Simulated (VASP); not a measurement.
# HgTe (P1) in VASP: a series of runs, part 2 of 2

VASP 6.6.1. The steps go on from the part before.

## (4) Single point, r2SCAN

Contents of POSCAR:

```
HgTe
1.0
    4.6424429264      0.0059962511     -0.0007900577
   -2.3160285574      3.9718876761     -0.0128835687
   -0.0017688822     -0.0343290411     10.3483959056
Hg Te
3 3
Direct
    0.2920638526      0.2804832855     -0.0052256170
   -0.0067127915      0.6882725867      0.6532619996
    0.7269363640     -0.0221242107      0.3383654017
    0.4869528383      0.4755015998      0.4779970441
   -0.0017552248      0.5183156589      0.1756623985
    0.4991542618     -0.0173562254      0.8372897504
```

Contents of INCAR.step1:

```
SYSTEM = HgTe
PREC = Accurate ; ENCUT = 520
ISMEAR = 0 ; SIGMA = 0.02
LREAL = .FALSE. ; LASPH = .TRUE.
NELM = 80 ; NBANDS = 36
GGA = PE ; ALGO = Normal
EDIFF = 1E-4 ; LWAVE = .TRUE.
LCHARG = .FALSE.
```

Contents of INCAR.step2:

```
SYSTEM = HgTe
PREC = Accurate ; ENCUT = 520
EDIFF = 1E-7 ; ISMEAR = 0
SIGMA = 0.02 ; LREAL = .FALSE.
LASPH = .TRUE. ; NELM = 80
ALGO = Normal ; ISIF = 2
LWAVE = .FALSE. ; LCHARG = .FALSE.
METAGGA = R2SCAN ; LMIXTAU = .TRUE.
NBANDS = 36 ; ISTART = 1
```

Contents of KPOINTS:

```
Automatic mesh
0
G
  6 6 2
  0 0 0
```

Potentials or basis: VASP PAW PBE potentials, release 64 (Hg, Te).

On the command line:

```
$ cat potpaw_PBE.64/Hg/POTCAR potpaw_PBE.64/Te/POTCAR > POTCAR
$ cp INCAR.step1 INCAR
$ mpirun -np 1 vasp_std > vasp.out
$ cp INCAR.step2 INCAR
$ mpirun -np 1 vasp_std > vasp.out
```

OUTCAR:

```text
SYSTEM = HgTe
   PREC = Accurate
   ENCUT = 520
   EDIFF = 1E-7
   ISMEAR = 0
   LREAL = .FALSE.
   LASPH = .TRUE.
   NELM = 80
   ISIF = 2
   METAGGA = R2SCAN
   ISTART = 1

 ion  position               nearest neighbor table
   1  0.292  0.280  0.995-   6 2.60   5 2.84   6 3.31   5 3.44   5 3.59   6 3.60
   2  0.993  0.688  0.653-   4 2.73   6 2.78   4 3.43   6 3.46   4 3.66   6 3.72
   3  0.727  0.978  0.338-   4 2.47   5 2.74   4 3.33   5 3.39   5 3.39   4 3.41
   4  0.487  0.476  0.478-   3 2.47   2 2.73   3 3.33   3 3.41   2 3.43   2 3.66
   5  0.998  0.518  0.176-   3 2.74   1 2.84   3 3.39   3 3.39   1 3.44   1 3.59
[... 1150 lines left out ...]
  Total        1.0471563      4.5490340      2.6300488     -0.6302253     -2.7740322     -0.8838661
  in kB        8.7858420     38.1672668     22.0666135     -5.2877114    -23.2746612     -7.4158061
  external PRESSURE =      23.0065741 kB  Pullay stress =       0.0000000 kB

 VOLUME and BASIS-vectors are now :
 -----------------------------------------------------------------------------
  energy-cutoff  :      520.00
  volume of cell :      190.96
      direct lattice vectors                 reciprocal lattice vectors
     4.642442926  0.005996251 -0.000790058     0.215241799  0.125510093  0.000453150
    -2.316028557  3.971887676 -0.012883569    -0.000324806  0.251582767  0.000834527
    -0.001768882 -0.034329041 10.348395906     0.000016028  0.000322798  0.096634408

 POSITION                                       TOTAL-FORCE (eV/Angst)
 -----------------------------------------------------------------------------------
      0.70452      1.08165     10.29047        -0.914718      0.671442      0.936565
      3.01606      2.71727      6.75056         0.188671      0.005827      0.349045
      1.10937      3.87676      3.48837        -0.237263      2.063938     -1.697802
      1.15853      1.87515      4.93999         0.063906     -1.719548      1.906386
      3.43355      2.05865      1.81036         0.529301     -0.573827     -0.544216
      0.03998      3.87720      8.65155         0.370103     -0.447833     -0.949978
 -----------------------------------------------------------------------------------
    total drift:                               -0.000003      0.000048      0.000302

  FREE ENERGIE OF THE ION-ELECTRON SYSTEM (eV)
  ---------------------------------------------------
  free  energy   TOTEN  =      -224.7878308480 eV

  energy  without entropy=     -224.7878308480  energy(sigma->0) =     -224.78783085
```

OUTCAR.step1:

```text
SYSTEM = HgTe
   PREC = Accurate
   ENCUT = 520
   ISMEAR = 0
   LREAL = .FALSE.
   LASPH = .TRUE.
   NELM = 80
[... 1177 lines left out ...]
      1.15853      1.87515      4.93999        -0.038046     -1.920005      1.831309
      3.43355      2.05865      1.81036         0.424432     -0.398740     -0.496562
      0.03998      3.87720      8.65155         0.562827     -0.462420     -0.923186
 -----------------------------------------------------------------------------------
    total drift:                               -0.000350     -0.000508      0.000147

  FREE ENERGIE OF THE ION-ELECTRON SYSTEM (eV)
  ---------------------------------------------------
  free  energy   TOTEN  =       -10.0563588051 eV

  energy  without entropy=      -10.0563588051  energy(sigma->0) =      -10.05635881
```

OSZICAR.step1:

```text
N       E                     dE             d eps       ncg     rms          rms(c)
DAV:   1     0.354838716948E+03    0.35484E+03   -0.23741E+04  2880   0.131E+03
DAV:   2     0.967668889923E+01   -0.34516E+03   -0.33263E+03  3080   0.302E+02
DAV:   3    -0.105545283578E+02   -0.20231E+02   -0.20054E+02  3388   0.711E+01
DAV:   4    -0.108517636816E+02   -0.29724E+00   -0.29674E+00  3496   0.751E+00
DAV:   5    -0.108546415237E+02   -0.28778E-02   -0.28778E-02  3228   0.837E-01    0.130E+01
DAV:   6    -0.100837442262E+02    0.77090E+00   -0.19579E+00  3108   0.115E+01    0.103E+01
DAV:   7    -0.100633344287E+02    0.20410E-01   -0.63696E-01  3112   0.340E+00    0.317E+00
DAV:   8    -0.100564346151E+02    0.68998E-02   -0.75383E-02  3048   0.213E+00    0.113E+00
DAV:   9    -0.100565716459E+02   -0.13703E-03   -0.84295E-03  3136   0.726E-01    0.281E-01
DAV:  10    -0.100563308304E+02    0.24082E-03   -0.12670E-03  3052   0.292E-01    0.764E-02
DAV:  11    -0.100563588051E+02   -0.27975E-04   -0.37219E-04  2776   0.122E-01
   1 F= -.10056359E+02 E0= -.10056359E+02  d E =-.438355E-14
```

It took 17 min on 1 thread of AMD EPYC 9R45 (Zen 5), shared host; peak memory 0.44 GiB.

Results:

```yaml
Free_energy: -224.7878 eV
Pressure: 2.3 GPa
Largest_force: 2.683 eV/Å
Band_gap_on_the_k_mesh: 0.59 eV, indirect (least direct gap 1.21 eV)
```

Forces on the atoms (eV/Å):
```
Hg  -0.915  0.671  0.937
Hg   0.189  0.006  0.349
Hg  -0.237  2.064 -1.698
Te   0.064 -1.720  1.906
Te   0.529 -0.574 -0.544
Te   0.370 -0.448 -0.950
```

Stress tensor (GPa, compression positive):
```
 0.88 -0.53 -0.74
-0.53  3.82 -2.33
-0.74 -2.33  2.21
```

Caveat: the PAW data sets were made with another functional, which shifts forces and pressure a little; spin-orbit coupling is left out, which moves the levels of the heavy elements.

## (5) Single point, r2SCAN

POSCAR is that of step 4.

Contents of INCAR.step1:

```
ALGO     = Normal         # electronic algorithm
EDIFF    = 1E-4           # SCF threshold, eV
ENCUT    = 520            # plane-wave cutoff, eV
GGA      = PE             # functional
ISMEAR   = 0              # smearing method
LASPH    = T              # aspherical terms in the spheres
LCHARG   = F              # write CHGCAR
LREAL    = F              # projectors in reciprocal space
LWAVE    = T              # write WAVECAR
NBANDS   = 36             # bands
NELM     = 80             # most SCF steps
PREC     = Accurate       # precision mode
SIGMA    = 0.02           # smearing width, eV
```

Contents of INCAR.step2:

```
ALGO     = Normal         # electronic algorithm
EDIFF    = 1E-6           # SCF threshold, eV
ENCUT    = 520            # plane-wave cutoff, eV
ISIF     = 2              # what is computed and relaxed
ISMEAR   = 0              # smearing method
ISTART   = 1            
LASPH    = T              # aspherical terms in the spheres
LCHARG   = T              # write CHGCAR
LELF     = T              # ELF
LMIXTAU  = T            
LREAL    = F              # projectors in reciprocal space
LVHAR    = T            
LWAVE    = F              # write WAVECAR
METAGGA  = R2SCAN         # meta-GGA
NBANDS   = 36             # bands
NELM     = 80             # most SCF steps
PREC     = Accurate       # precision mode
SIGMA    = 0.02           # smearing width, eV
```

Contents of KPOINTS:

```
k-points
0
Gamma
  4 4 2
```

On the command line:

```
$ cat potpaw_PBE.64/Hg/POTCAR potpaw_PBE.64/Te/POTCAR > POTCAR
$ cp INCAR.step1 INCAR
$ mpirun -np 1 vasp_std > vasp.out
$ cp INCAR.step2 INCAR
$ mpirun -np 1 vasp_std > vasp.out
```

Run time: 10 min. Hardware: 1 thread of Intel Xeon Platinum 8259CL at 2.50GHz (Skylake/Cascade Lake), shared host; peak memory 0.39 GiB.

It converged, with:

```
Free energy            : -224.7614 eV
Pressure               : 2.4 GPa
Largest force          : 2.683 eV/Å
Band gap on the k mesh : 0.59 eV, indirect (least direct gap 1.21 eV)
```

Forces in eV/Å, atoms in the order of the input:
```
Hg  -0.919  0.667  0.937
Hg   0.187  0.005  0.349
Hg  -0.233  2.066 -1.695
Te   0.067 -1.716  1.903
Te   0.536 -0.580 -0.544
Te   0.362 -0.443 -0.950
```

Stress tensor (GPa, compression positive):
```
 1.04 -0.53 -0.74
-0.53  3.97 -2.34
-0.74 -2.34  2.13
```

Levels at points of the mesh, in eV from the valence-band top:
```
           k point  band 24  band 25  band 26  band 27  band 28  band 29  band 30  band 31
(0.00, 0.00, 0.00)    -1.19    -0.31    -0.17    -0.10     1.11     2.43     2.79     3.30
(0.50, 0.00, 0.00)    -2.01    -1.22    -0.97    -0.81     0.59     1.90     2.17     3.12
(0.00, 0.50, 0.00)    -2.25    -1.44    -1.08    -0.69     1.01     1.85     2.06     3.03
(0.50, 0.50, 0.00)    -2.09    -1.33    -1.07    -0.79     0.88     1.85     2.25     3.13
(0.00, 0.00, 0.50)    -1.10    -0.35    -0.19     0.00     1.85     1.95     2.58     3.04
(0.50, 0.00, 0.50)    -2.17    -1.85    -1.06    -0.61     1.50     1.57     2.73     2.87
(0.00, 0.50, 0.50)    -2.18    -1.96    -0.87    -0.77     1.13     1.90     2.61     3.42
(0.50, 0.50, 0.50)    -2.24    -1.88    -0.98    -0.65     1.36     1.84     2.46     3.32
```

Caveat: the PAW data sets were made with another functional, which shifts forces and pressure a little; spin-orbit coupling is left out, which moves the levels of the heavy elements. r2SCAN opens gaps a little over a GGA but as a rule still falls short of measured ones.

## (6) Summary

| k mesh | gap on the mesh (eV) | pressure (GPa) | largest force (eV/Å) |
| --- | --- | --- | --- |
| 1 × 1 × 1 | 1.00 | 20.1 | 2.98 |
| 2 × 2 × 1 | 0.64 | 4.8 | 2.72 |
| 6 × 6 × 2 | 0.59 | 2.3 | 2.68 |
| 4 × 4 × 2 | 0.59 | 2.4 | 2.68 |

Alike in all rows: task single point; level r2SCAN; potentials or basis VASP PAW PBE potentials, release 64 (Hg, Te); no spin polarisation; cell as given; cutoff (eV) 520; smearing gaussian 0.02 eV.

Caveats: some runs use coarse meshes; the PAW data sets were made with another functional, which shifts forces and pressure a little; spin-orbit coupling is left out, which moves the levels of the heavy elements.

Total energies depend on the potentials used, so only differences within one code and one set of settings carry meaning.
